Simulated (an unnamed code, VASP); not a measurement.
ZrSi2 in VASP and in the unnamed code

```xyz
3
Lattice="-2.6601 2.6601 2.3064 2.6601 -2.6601 2.3064 2.6601 2.6601 -2.3064" Properties=species:S:1:pos:R:3 pbc="T T T"
Zr    0.0000    0.0000    0.0000
Si    0.0000    2.6601    0.0000
Si    2.6601    0.0000    0.0000
```

Alike in both runs: functional PBE; k mesh 14 × 14 × 14; occupations gaussian, width 0.1 eV; no spin polarisation.

The unnamed code relaxed the structure, and its values are those at the end. VASP's run is a single point on that final structure, the one shown.

```csv
,VASP,unnamed code
version,VASP 6.6.1,unnamed code
potentials or method,"VASP PAW PBE potentials, release 64 (Zr_sv, Si)","scalar-relativistic, plane waves, PAW"
plane-wave cutoff (eV),520,420
valence electrons in the cell,20,20
```

|  | VASP | unnamed code | unnamed code less VASP |
| --- | --- | --- | --- |
| gap on the k mesh at the Fermi level (eV) | none | none | - |
| pressure (GPa) | 0.0 | 0.0 | +0.02 |

A gap of «none» marks a metal or a gap that the smearing closes.

How long it took:

- unnamed code: 32 s of wall time on 1 thread of an Intel Xeon 6975P-C (Granite Rapids), started by `dft run input.yaml --threads 1 --pin off --max-ram 2560MiB --backend cpu --events-out ev --progress --plain --runs-dir out`.

Each time is that of a single run on a shared host, so it is rough. The unnamed code's time covers its whole relaxation, of 5 steps. The unnamed code was a development build.
